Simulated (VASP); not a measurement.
Write the native input for VASP 6.6.1 that does the following.

```yaml
Task: single point
Functional: r2SCAN
Potentials_or_basis: VASP PAW PBE potentials, release 64 (Pa, S)
Cutoff: 520 eV
k_mesh: 10 × 10 × 10
Occupations: gaussian, width 0.05 eV
Spin: collinear spin
Starting_moments: "[1.33, 0.0] μB"
Dipole_correction: no
Further_INCAR_settings: ALGO = Normal; EDIFF = 1e-07; NBANDS = 20
```

Crystal: PaS.

```
CELL_PARAMETERS angstrom
3.45617 0.00000 0.00000
0.00000 3.45617 0.00000
0.00000 0.00000 3.45617
ATOMIC_POSITIONS crystal
Pa 0.00000 0.00000 0.00000
S 0.50000 0.50000 0.50000
```

These files were run (other wordings do the same):

POSCAR

```
PaS
1.0
    3.4561734601      0.0000000000      0.0000000000
    0.0000000000      3.4561734601      0.0000000000
    0.0000000000      0.0000000000      3.4561734601
Pa S
1 1
Direct
    0.0000000000      0.0000000000      0.0000000000
    0.5000000000      0.5000000000      0.5000000000
```

INCAR.step1

```
PREC = Accurate ; ENCUT = 520
ISMEAR = -5 ; SIGMA = 0.05
LREAL = F ; LASPH = T
NELM = 150 ; ISPIN = 2
MAGMOM = 1.33 0 ; LMAXMIX = 6
NBANDS = 20 ; GGA = PE
ALGO = Normal ; EDIFF = 1E-4
LWAVE = T ; LCHARG = F
```

INCAR.step2

```
PREC = Accurate ; ENCUT = 520
EDIFF = 1E-7 ; ISMEAR = 0
SIGMA = 0.05 ; LREAL = F
LASPH = T ; NELM = 150
ALGO = Normal ; ISIF = 2
LWAVE = F ; LCHARG = F
ISPIN = 2 ; MAGMOM = 1.33 0
LORBIT = 10 ; LMAXMIX = 6
METAGGA = R2SCAN ; LMIXTAU = T
NBANDS = 20 ; ISTART = 1
```

KPOINTS

```
regular mesh
0
Gamma
  10 10 10
```

Potentials or basis: VASP PAW PBE potentials, release 64 (Pa, S).

Command:

```console
$ cat potpaw_PBE.64/Pa/POTCAR potpaw_PBE.64/S/POTCAR > POTCAR
$ cp INCAR.step1 INCAR
$ mpirun -np 1 vasp_std > vasp.out
$ cp INCAR.step2 INCAR
$ mpirun -np 1 vasp_std > vasp.out
```

It gave:

```yaml
Pressure: -0.3 GPa
Net_moment: 1.93 μB per cell
Site_moments: Pa +1.63; S -0.05 μB
Valence_electrons_inside_the_program's_atomic_spheres: Pa 10.68; S 3.75
```

Caveat: the PAW data sets were made with another functional, which shifts forces and pressure a little.

Run time: 4 min on 1 thread of Intel(R) Xeon(R) 6975P-C (Granite Rapids) (shared host), peak memory 0.25 GiB.
